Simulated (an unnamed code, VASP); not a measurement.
**One calculation of LuAlN2, two programs**

```
Al Lu N
1.0
     1.56629    0.90430    5.03512
    -1.56629    0.90430    5.03512
     0.00000   -1.80860    5.03512
Al Lu N
1 1 2
Direct
  0.00000 0.00000 0.00000
  0.50000 0.50000 0.50000
  0.25946 0.25946 0.25946
  0.74054 0.74054 0.74054
```

Alike in both runs: task single point; functional PBE; k mesh 8 × 8 × 8; no spin polarisation.

|  | VASP | unnamed code |
| --- | --- | --- |
| version | VASP 6.6.1 | unnamed code |
| potentials or method | VASP PAW PBE potentials, release 64 (Al, Lu, N) | plane waves, PAW |
| plane-wave cutoff (eV) | 520 | 420 |
| occupations | gaussian, width 0.01 eV | fixed |
| valence electrons in the cell | 38 | 38 |

The unnamed code gave:

| Quantity | Value |
| --- | --- |
| gap on the k mesh at the Fermi level (eV) | 0.58 |
| pressure (GPa) | 6.5 |
| traceless stress, the component that is largest in VASP (GPa) | 0.08 |
| rms of the force components (eV/Å) | 0.039 |

Question: Which values does VASP return?

Answer: gap on the k mesh at the Fermi level (eV): 0.58; pressure (GPa): 7.3; traceless stress, the component that is largest in VASP (GPa): 0.12; rms of the force components (eV/Å): 0.071.

Atom by atom the forces differ by 0.032 eV/Å (rms over components).

Spin-orbit coupling is off throughout.

How long it took:

- unnamed code: 1.8 s of wall time on 2 threads of an Arm Neoverse V2, started by `dft run input.yaml --threads 2 --pin off --max-ram 2764MiB --backend cpu --events-out ev --progress --plain --runs-dir out`.

Each run was timed once on a host shared with other jobs, which can slow it. A run may also have computed things that aren't shown. The unnamed code was a development build. These times show the scale of the cost.
